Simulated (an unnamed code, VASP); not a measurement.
**One calculation of Re, two programs**

```
Re
1.0
     2.75038    0.00000    0.00000
    -1.37519    2.38190    0.00000
     0.00000    0.00000    4.44316
Re
2
Direct
  0.33333 0.66667 0.25000
  0.66667 0.33333 0.75000
```

Alike in both runs: functional PBEsol; k mesh 18 × 18 × 10; occupations gaussian, width 0.1 eV; no spin polarisation.

The unnamed code relaxed the structure, and its values are those at the end. VASP's run is a single point on that final structure, the one shown.

|  | VASP | unnamed code |
| --- | --- | --- |
| version | VASP 6.6.1 | unnamed code |
| potentials or method | VASP PAW PBE potentials, release 64 (Re) | scalar-relativistic, plane waves, PAW |
| plane-wave cutoff (eV) | 600 | 420 |
| valence electrons in the cell | 14 | 30 |

```tsv
	VASP	unnamed code	unnamed code less VASP
gap on the k mesh at the Fermi level (eV)	none	none	-
pressure (GPa)	0.1	0.0	-0.12
```

VASP's potentials were made for PBE, not for PBEsol. A gap of «none» marks a metal or a gap that the smearing closes. VASP's potentials hold 14 valence electrons a cell and the unnamed code's 30, so a difference there can come from the potentials and not from the codes.

Neither program's run includes spin-orbit coupling.

Cost of the runs:

|  | unnamed code | VASP |
| --- | --- | --- |
| wall time | 5.7 s | not given |
| run on | 2 threads | 1 core |
| processor | AMD EPYC 9R45 (Zen 5) | Intel Xeon 8259CL |
| launch command | `dft run input.yaml --threads 2 --pin off --max-ram 5120MiB --backend cpu --events-out ev --progress --plain --runs-dir out` | `mpirun -np 1 vasp_std > vasp.out` |

Each time is that of a single run on a shared host, so it is rough. The unnamed code's time covers its whole relaxation, of 5 steps. The unnamed code was a development build. These times show the scale of the cost.
